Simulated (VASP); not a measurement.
# In14GaP16 (a cell with a defect) in VASP: notebook, part 2 of 2

VASP 6.6.1. Earlier steps stand in the parts before.

## (3) Single point, PBE

INCAR

```
  PREC = Accurate
  ENCUT = 400
  EDIFF = 1E-6
  ISMEAR = -1
  SIGMA = 0.01
  LREAL = Auto
  LASPH = T
  NELM = 120
  ALGO = Normal
  ISIF = 2
  LWAVE = F
  LCHARG = T
  GGA = PE
  LELF = T
  LVHAR = T
  NBANDS = 158
  NELECT = 278.0
  GGA_COMPAT = F
```

KPOINTS

```
Automatic mesh
0
Gamma
  1 1 1
```

POSCAR

```
In14GaP16
1.0
   -5.9082634700      5.9082634700     -5.9082634700
    5.9082634700      5.9082634700      5.9082634700
    5.9082634700     -5.9082634700     -5.9082634700
Ga In P
1 14 16
Direct
    0.2585254090      0.2583994966      0.4993988488
    0.0027149703      0.2376147564      0.7459756617
    0.0037459794      0.4998443559      0.5005294095
    0.0040248321      0.7554303255      0.2396645105
    0.2377178712      0.0025910043      0.7459602403
    0.2513277360      0.4880484255      0.2578215027
    0.2384834314      0.7459490169      0.0007620638
    0.4999333927      0.0035744812      0.5004918968
    0.4882208662      0.2512502619      0.2578591892
    0.4988002693      0.4987258919     -0.0013153234
    0.5088101845      0.7603716400      0.7610225376
    0.7555572716      0.0039294402      0.2396763611
    0.7460061068      0.2383893355      0.0007694036
    0.7604649071      0.5086336893      0.7610130053
    0.7624843564      0.7623675740      0.5086364270
   -0.0005977397     -0.0007127117      0.7730106535
    0.0167718844      0.2520655103      0.5008002857
   -0.0004732248      0.5021856126      0.2490731396
    0.0005602005      0.7741989499     -0.0023884216
    0.2521761531      0.0166378758      0.5007917599
    0.2303909424      0.2302477142      0.2514828908
    0.2491605920      0.4964657853      0.0039311542
    0.2504590871      0.7530734112      0.7518909628
    0.5023025843     -0.0005844323      0.2490730044
    0.4965378348      0.2490821364      0.0039319628
    0.4929467676      0.4928307267      0.7430384833
    0.5016311509      0.7524853183      0.5013431256
    0.7743305382      0.0005126256     -0.0023646057
    0.7531536211      0.2502855240      0.7518710432
    0.7526527085      0.5015364844      0.5013793491
    0.7513256564      0.7512226925      0.2480249805
```

Potentials or basis: VASP PAW PBE potentials, release 64 (Ga_d, In_d, P).

On the command line:

```
$ cat potpaw_PBE.64/Ga_d/POTCAR potpaw_PBE.64/In_d/POTCAR potpaw_PBE.64/P/POTCAR > POTCAR
$ mpirun -np 1 vasp_gam > vasp.out
```

OUTCAR:

```text
PREC = Accurate
   ENCUT = 400
   EDIFF = 1E-6
   ISMEAR = -1
   LREAL = Auto
   LASPH = T
   NELM = 120
   ISIF = 2
   GGA = PE
   NELECT = 278.0

 ion  position               nearest neighbor table
   1  0.259  0.258  0.499-  21 2.36  26 2.43  17 2.46  20 2.46
   2  0.003  0.238  0.746-  16 2.54  22 2.61  17 2.61  29 2.62   5 3.93  15 3.97
   3  0.004  0.500  0.501-  23 2.56  18 2.57  30 2.58  17 2.58
   4  0.004  0.755  0.240-  19 2.54  31 2.60  18 2.61  20 2.63   7 3.96  14 4.00
   5  0.238  0.003  0.746-  16 2.54  25 2.61  20 2.61  23 2.62   2 3.93  15 3.97
   6  0.251  0.488  0.258-  21 2.55  27 2.59  18 2.60  22 2.62   9 3.96
   7  0.238  0.746  0.001-  19 2.54  22 2.60  23 2.61  24 2.61   4 3.96  14 3.99
   8  0.500  0.004  0.500-  29 2.56  24 2.57  27 2.58  20 2.58
   9  0.488  0.251  0.258-  21 2.55  30 2.59  24 2.60  25 2.62   6 3.96
  10  0.499  0.499  0.999-  22 2.57  25 2.57  31 2.57  26 2.58
  11  0.509  0.760  0.761-  28 2.55  23 2.59  27 2.61  26 2.63  13 3.99  12 4.00
  12  0.756  0.004  0.240-  28 2.54  31 2.60  24 2.61  17 2.63  13 3.96  11 4.00
  13  0.746  0.238  0.001-  28 2.54  25 2.60  29 2.61  18 2.61  12 3.96  11 3.99
  14  0.760  0.509  0.761-  19 2.55  29 2.59  30 2.61  26 2.63   7 3.99   4 4.00
  15  0.762  0.762  0.509-  16 2.53  31 2.59  27 2.61  30 2.61   5 3.97   2 3.97
  16  0.999  0.999  0.773-  15 2.53   5 2.54   2 2.54
  17  0.017  0.252  0.501-   1 2.46   3 2.58   2 2.61  12 2.63
  18  1.000  0.502  0.249-   3 2.57   6 2.60   4 2.61  13 2.61
  19  0.001  0.774  0.998-   7 2.54   4 2.54  14 2.55
  20  0.252  0.017  0.501-   1 2.46   8 2.58   5 2.61   4 2.63
  21  0.230  0.230  0.251-   1 2.36   9 2.55   6 2.55
  22  0.249  0.496  0.004-  10 2.57   7 2.60   2 2.61   6 2.62
  23  0.250  0.753  0.752-   3 2.56  11 2.59   7 2.61   5 2.62
  24  0.502  0.999  0.249-   8 2.57   9 2.60  12 2.61   7 2.61
  25  0.497  0.249  0.004-  10 2.57  13 2.60   5 2.61   9 2.62
  26  0.493  0.493  0.743-   1 2.43  10 2.58  14 2.63  11 2.63
  27  0.502  0.752  0.501-   8 2.58   6 2.59  11 2.61  15 2.61
  28  0.774  0.001  0.998-  13 2.54  12 2.54  11 2.55
  29  0.753  0.250  0.752-   8 2.56  14 2.59  13 2.61   2 2.62
  30  0.753  0.502  0.501-   3 2.58   9 2.59  14 2.61  15 2.61
[... 198 lines left out ...]
   AEXX    =    0.0000 exact exchange contribution
   IVDW    =     0    specifies the selected vdW correction
   LEPSILON=     F    determine dielectric tensor
   LRPA    =     F    only Hartree local field effects (RPA)
 non-spin polarized calculation
  energy-cutoff  :      400.00
  volume of cell :      824.97
 maximum number of plane-waves:      7458
 NGX is ok and might be reduce to    70
   NGX = 33   NGY = 33   NGZ = 33

 number of electron     278.0000016 magnetization

 Free energy of the ion-electron system (eV)
  ---------------------------------------------------
  ext. energy  EPLUGINS =         0.00000000
  ---------------------------------------------------
  free energy    TOTEN  =      -112.29499131 eV

  energy without entropy =     -112.29499131  energy(sigma->0) =     -112.29499131

 E-fermi :   4.9831     XC(G=0):  -9.0658

 val. band max:        4.7642109063   @ k =   0.0000   0.0000   0.0000
 cond. band min:       5.2001255761   @ k =   0.0000   0.0000   0.0000
 fundamental gap:      0.4359146698
 Fermi energy:         4.9831373372

 k-point     1 :       0.0000    0.0000    0.0000
  band No.  band energies     occupation
      1     -10.0653      2.00000
      2     -10.0623      2.00000
      3     -10.0419      2.00000
      4      -9.9754      2.00000
      5      -9.9720      2.00000
      6      -9.9510      2.00000
[... 143 lines left out ...]
    150       7.2935      0.00000
    151       7.3005      0.00000
 [bands above 151 left out]

------------------------ aborting loop because EDIFF is reached ----------------------------------------

  FORCE on cell =-STRESS in cart. coord.  units (eV):
  Direction    XX          YY          ZZ          XY          YZ          ZX
  --------------------------------------------------------------------------------------
  -------------------------------------------------------------------------------------
  Total       27.8000761     26.4575425     27.7995527      0.0211340     -0.0205229     -0.5022467
  in kB       53.9904583     51.3831271     53.9894419      0.0410442     -0.0398574     -0.9754120
  external PRESSURE =      53.1210091 kB  Pullay stress =       0.0000000 kB

 VOLUME and BASIS-vectors are now :
 -----------------------------------------------------------------------------
  energy-cutoff  :      400.00
  volume of cell :      824.97
      direct lattice vectors                 reciprocal lattice vectors
    -5.908263470  5.908263470 -5.908263470     0.000000000  0.084627235 -0.084627235
     5.908263470  5.908263470  5.908263470     0.084627235  0.084627235  0.000000000
     5.908263470 -5.908263470 -5.908263470     0.084627235  0.000000000 -0.084627235

 POSITION                                       TOTAL-FORCE (eV/Angst)
 -----------------------------------------------------------------------------------
      2.94984      0.10355     -2.95132        -0.006239      0.016911      0.006302
      5.79527     -2.98749     -3.01957        -0.004733     -0.010273     -0.000992
      5.88834      0.01808     -0.02618        -0.002996      0.002887     -0.001434
      5.85550      3.07106      3.02350         0.000521      0.009717      0.009152
      3.01814     -2.98752     -5.79652         0.001655     -0.009840      0.004733
      2.92189      2.84515     -0.12467        -0.001941     -0.006592     -0.002345
[... 23 lines left out ...]
      1.47862      4.44780     -4.44594        -0.000100     -0.003602      0.003681
      1.46479      7.41205     -1.46601         0.004950     -0.009374     -0.005211
 -----------------------------------------------------------------------------------
    total drift:                               -0.000238     -0.005823     -0.000490

  FREE ENERGIE OF THE ION-ELECTRON SYSTEM (eV)
  ---------------------------------------------------
  free  energy   TOTEN  =      -112.2949913085 eV

  energy  without entropy=     -112.2949913081  energy(sigma->0) =     -112.29499131
```

OSZICAR:

```text
N       E                     dE             d eps       ncg     rms          rms(c)
DAV:   1     0.405879902419E+04    0.40588E+04   -0.10786E+05   316   0.199E+03
DAV:   2     0.828252275523E+03   -0.32305E+04   -0.31783E+04   316   0.613E+02
DAV:   3    -0.226214008930E+01   -0.83051E+03   -0.79037E+03   354   0.267E+02
DAV:   4    -0.115103589260E+03   -0.11284E+03   -0.11080E+03   392   0.932E+01
DAV:   5    -0.120194740479E+03   -0.50912E+01   -0.50219E+01   400   0.197E+01    0.261E+01
DAV:   6    -0.112599565531E+03    0.75952E+01   -0.18765E+01   416   0.190E+01    0.124E+01
DAV:   7    -0.112289404688E+03    0.31016E+00   -0.72417E+00   472   0.621E+00    0.508E+00
DAV:   8    -0.112298458725E+03   -0.90540E-02   -0.11886E+00   416   0.514E+00    0.267E+00
DAV:   9    -0.112284288044E+03    0.14171E-01   -0.14035E-01   384   0.210E+00    0.149E+00
DAV:  10    -0.112293160962E+03   -0.88729E-02   -0.35411E-02   432   0.887E-01    0.415E-01
DAV:  11    -0.112294397263E+03   -0.12363E-02   -0.56798E-03   464   0.402E-01    0.297E-01
DAV:  12    -0.112294836516E+03   -0.43925E-03   -0.17191E-03   400   0.125E-01    0.177E-01
DAV:  13    -0.112294989492E+03   -0.15298E-03   -0.42669E-04   392   0.950E-02    0.459E-02
DAV:  14    -0.112294985205E+03    0.42869E-05   -0.68637E-05   440   0.524E-02    0.149E-02
DAV:  15    -0.112294991176E+03   -0.59710E-05   -0.13513E-05   320   0.179E-02    0.737E-03
DAV:  16    -0.112294991308E+03   -0.13277E-06   -0.35657E-06   264   0.135E-02
   1 F= -.11229499E+03 E0= -.11229499E+03  d E =-.353708E-09
```

stdout:

```text
POSCAR found type information on POSCAR GaInP
 POSCAR found :  3 types and      31 ions
 scaLAPACK will be used
 LDA part: xc-table for (Slater+PW92), standard interpolation
 POSCAR, INCAR and KPOINTS ok, starting setup
 FFT: planning ... GRIDC
 FFT: planning ... GRID_SOFT
 FFT: planning ... GRID
 WAVECAR not read
 entering main loop
 the old and the new charge density differ
 old charge density:   275.00000 new  278.00000
    0.261E+01
```

Run time: 3.7 min. Hardware: 1 thread of Intel Xeon (Emerald Rapids), shared host; peak memory 0.68 GiB.

What came out:

| Property | Result |
| --- | --- |
| Free energy | -112.2950 eV |
| Largest force | 0.019 eV/Å |

Forces in eV/Å, atoms in the order of the input:
```
Ga  -0.006  0.017  0.006
In  -0.005 -0.010 -0.001
In  -0.003  0.003 -0.001
In   0.001  0.010  0.009
In   0.002 -0.010  0.005
In  -0.002 -0.007 -0.002
In   0.000 -0.009 -0.002
In   0.002  0.003  0.003
In   0.002 -0.007  0.002
In   0.001  0.002 -0.001
In   0.008  0.008 -0.003
In  -0.009  0.010  0.000
In   0.002 -0.008  0.000
In   0.003  0.009 -0.008
In   0.002  0.014 -0.003
P   -0.002  0.000  0.002
P    0.003  0.000 -0.001
P    0.001 -0.001  0.000
P   -0.005  0.004 -0.002
P    0.001  0.000 -0.003
P    0.007 -0.014 -0.007
P    0.002  0.009  0.003
P   -0.001 -0.002  0.000
P    0.000  0.000 -0.001
P   -0.003  0.009 -0.002
P   -0.004 -0.015  0.005
P   -0.003 -0.004  0.000
P    0.002  0.003  0.004
P    0.000 -0.002  0.001
P    0.000 -0.004  0.004
P    0.005 -0.009 -0.005
```

Caveat: the k points lie up to 0.75 Å⁻¹ apart; the cell carries a net charge on a neutralising background, which shifts energy and pressure; the cell is charged against a uniform background, so pressure and absolute levels hang on convention; spin-orbit coupling is left out, which moves the levels of the heavy elements.

## (4) Single point, PBE

INCAR

```
ALGO = Normal
EDIFF = 1E-6
ENCUT = 400
GGA = PE
GGA_COMPAT = F
ISIF = 2
ISMEAR = -1
LASPH = T
LCHARG = F
LREAL = Auto
LWAVE = F
NBANDS = 158
NELECT = 278.0
NELM = 120
PREC = Accurate
SIGMA = 0.01
```

KPOINTS

```
k-points
0
Gamma
  1 1 1
```

POSCAR

```
In14GaP16
1.0
   -5.9082634700      5.9082634700     -5.9082634700
    5.9082634700      5.9082634700      5.9082634700
    5.9082634700     -5.9082634700     -5.9082634700
Ga In P
1 14 16
Direct
    0.0349878608      0.0341854254      0.1104317712
   -0.0026466321      0.2359267672      0.7312440486
    0.0071583639      0.4841187287      0.5043668948
    0.0011175873      0.7411161540      0.2602098752
    0.2358708286     -0.0023909733      0.7309241577
    0.2566284506      0.5010385903      0.2433045695
    0.2408403937      0.7543368746     -0.0079242404
    0.4841704360      0.0067910817      0.5035677598
    0.5016165943      0.2564112125      0.2429688532
    0.4998776739      0.4999045853     -0.0139345512
    0.5137999542      0.7460157324      0.7568318547
    0.7427554682      0.0010738350      0.2603324154
    0.7541784524      0.2399463916     -0.0083720877
    0.7460071005      0.5138129867      0.7568196684
    0.7634150919      0.7633168397      0.5157978339
    0.0062167167      0.0061452067      0.7812516357
    0.0154558104      0.2335973179      0.4880123432
    0.0008211381      0.4872848874      0.2479970650
    0.0023911425      0.7696361246      0.0171418388
    0.2330755064      0.0142511417      0.4867223702
    0.2751017297      0.2744298741      0.2845833651
    0.2443057943      0.5015862977     -0.0132808905
    0.2571428149      0.7547235364      0.7472615300
    0.4887086560      0.0009389392      0.2479324098
    0.5017283869      0.2442449473     -0.0136285391
    0.4777955510      0.4778405727      0.7241990852
    0.5059528938      0.7601463650      0.5042214206
    0.7704147798      0.0019390638      0.0168675619
    0.7543809653      0.2568530513      0.7470594401
    0.7602094123      0.5058410166      0.5041394168
    0.7442711420      0.7437954523      0.2517583225
```

On the command line:

```
$ cat potpaw_PBE.64/Ga_d/POTCAR potpaw_PBE.64/In_d/POTCAR potpaw_PBE.64/P/POTCAR > POTCAR
$ mpirun -np 1 vasp_gam > vasp.out
```

Run time: 7.3 min. Hardware: 1 thread of Intel Xeon 8481C, shared host; peak memory 0.67 GiB.

Results (log left out):

```yaml
Free_energy: -111.3888 eV
Largest_force: 1.133 eV/Å
```

Forces on the atoms (eV/Å):
```
Ga  -0.735  0.443  0.740
In   0.009 -0.050 -0.027
In  -0.018 -0.025  0.008
In   0.124  0.055 -0.038
In   0.016 -0.048 -0.008
In  -0.040 -0.046 -0.013
In  -0.006  0.063 -0.080
In  -0.003 -0.031  0.017
In   0.011 -0.048  0.037
In   0.005  0.046 -0.006
In  -0.082 -0.049 -0.013
In   0.050  0.051 -0.124
In   0.085  0.065  0.004
In   0.009 -0.051  0.080
In   0.052  0.031 -0.052
P    0.088 -0.082 -0.087
P    0.091 -0.007 -0.098
P    0.040  0.036  0.017
P   -0.090 -0.034 -0.049
P    0.106 -0.003 -0.099
P    0.191 -0.128 -0.190
P    0.022 -0.022 -0.017
P    0.004 -0.027 -0.024
P   -0.019  0.038 -0.041
P    0.016 -0.020 -0.022
P    0.002 -0.075 -0.004
P   -0.033 -0.004  0.007
P    0.049 -0.035  0.088
P    0.025 -0.027  0.001
P   -0.007 -0.004  0.032
P    0.037 -0.013 -0.037
```

Levels at points of the mesh, in eV from the Fermi level:
```csv
k point,band 136,band 137,band 138,band 139,band 140,band 141,band 142,band 143
"(0.00, 0.00, 0.00)",-0.81,-0.30,-0.19,-0.12,0.12,0.93,1.26,1.39
```

Caveat: the k points lie up to 0.75 Å⁻¹ apart; the cell carries a net charge on a neutralising background, which shifts energy and pressure; the cell is charged against a uniform background, so pressure and absolute levels hang on convention; spin-orbit coupling is left out, which moves the levels of the heavy elements.
